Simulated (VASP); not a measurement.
Here is a VASP 6.6.1 calculation.

File INCAR:

```
PREC = Accurate ; ENCUT = 600
EDIFF = 1E-7 ; ISMEAR = 0
SIGMA = 0.15 ; LREAL = False
LASPH = True ; NELM = 120
ALGO = Normal ; ISIF = 3
LWAVE = False ; LCHARG = False
GGA = PE ; IBRION = 2
NSW = 36 ; EDIFFG = -0.08
GGA_COMPAT = False ; NELMIN = 4
```

KPOINTS

```
regular mesh
0
Gamma
  3 3 3
```

POSCAR

```
BaAgF3
1.0
    2.8872524500      1.6669559800      3.6850287700
   -2.8872524500      1.6669559800      3.6850287700
    0.0000000000     -3.3339119600      3.6850287700
Ba Ag F
1 1 3
Direct
    0.5000000000      0.5000000000      0.5000000000
    0.0000000000      0.0000000000      0.0000000000
    0.7607770000      0.2392230000      0.0000000000
    0.0000000000      0.7607770000      0.2392230000
    0.2392230000      0.0000000000      0.7607770000
```

Potentials or basis: VASP PAW PBE potentials, release 64 (Ba_sv, Ag, F).

Launch:

```bash
$ cat potpaw_PBE.64/Ba_sv/POTCAR potpaw_PBE.64/Ag/POTCAR potpaw_PBE.64/F/POTCAR > POTCAR
$ mpirun -np 1 vasp_std > vasp.out
```

Question: What does it give for the relaxed volume?

Answer: 22.73 Å³/atom.

Question: Estimate the band gap on the k mesh.

Answer: 2.55 eV (least direct gap 2.65 eV).

Question: What does it give for the space group after relaxing (to 0.1 Å)?

Answer: R32 (No. 155).

Question: What does it give for the relaxed cell?

Answer: a = 4.902 Å, b = 4.902 Å, c = 4.902 Å, α = 80.75°, β = 80.75°, γ = 80.75°.

Final structure:
```
Ba Ag F
1.0
     3.17574    1.83351    3.25342
    -3.17574    1.83351    3.25342
     0.00000   -3.66703    3.25342
Ba Ag F
1 1 3
Direct
  0.50000 0.50000 0.50000
  0.00000 0.00000 0.00000
  0.64698 0.35302 0.00000
  0.00000 0.64698 0.35302
  0.35302 0.00000 0.64698
```

Caveat: the k points lie up to 0.44 Å⁻¹ apart in the final cell; spin-orbit coupling is left out, which moves the levels of the heavy elements. A k mesh can miss the band edges.

Run time: the PBE cell relaxation behind this (5 atoms in its input) needed 12 min (wall time) on one MPI rank of Intel Xeon 8481C. The host was shared with other jobs.
